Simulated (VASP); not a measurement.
Wanted: the native input for a VASP 6.6.1 run.

* Task: single point
* Functional: PBEsol
* Potentials or basis: VASP PAW PBE potentials, release 64 (Co, Si)
* Cutoff: 520 eV
* k mesh: 14 × 14 × 14
* Occupations: gaussian, width 0.1 eV
* Spin: no spin polarisation
* Dipole correction: no
* Further INCAR settings: ALGO = Normal; EDIFF = 1e-06; NBANDS = 16

The structure of CoSi2 lies in POSCAR:

```
CoSi2
1.0
    0.0000000000      2.5454307143      2.5454307143
    2.5454307143      0.0000000000      2.5454307143
    2.5454307143      2.5454307143      0.0000000000
Co Si
1 2
Direct
    0.0000000000      0.0000000000      0.0000000000
    0.2500000000      0.2500000000      0.2500000000
    0.7500000000      0.7500000000      0.7500000000
```

One way to write it, as run:

INCAR

```
SYSTEM = CoSi2
  PREC = Accurate
  ENCUT = 520
  EDIFF = 1E-6
  ISMEAR = 0
  SIGMA = 0.1
  LREAL = .False.
  LASPH = .True.
  NELM = 100
  ALGO = Normal
  ISIF = 2
  LWAVE = .False.
  LCHARG = .False.
  GGA = PS
  NBANDS = 16
```

KPOINTS

```
regular mesh
0
Gamma
  14 14 14
  0 0 0
```

Potentials or basis: VASP PAW PBE potentials, release 64 (Co, Si).

The run is started by

```console
$ cat potpaw_PBE.64/Co/POTCAR potpaw_PBE.64/Si/POTCAR > POTCAR
$ mpirun -np 1 vasp_std > vasp.out
```

It gave:

```
Pressure               : 33.2 GPa
Band gap on the k mesh : zero (an odd number of electrons rules out a gap without spin polarisation)
```

Caveat: the cell stands under pressure; the PAW data sets were made with another functional, which shifts forces and pressure a little; the run has no spin polarisation.

It took 44 s on 1 thread of AMD EPYC 9R14 (Zen 4) (shared host), peak memory 0.16 GiB.
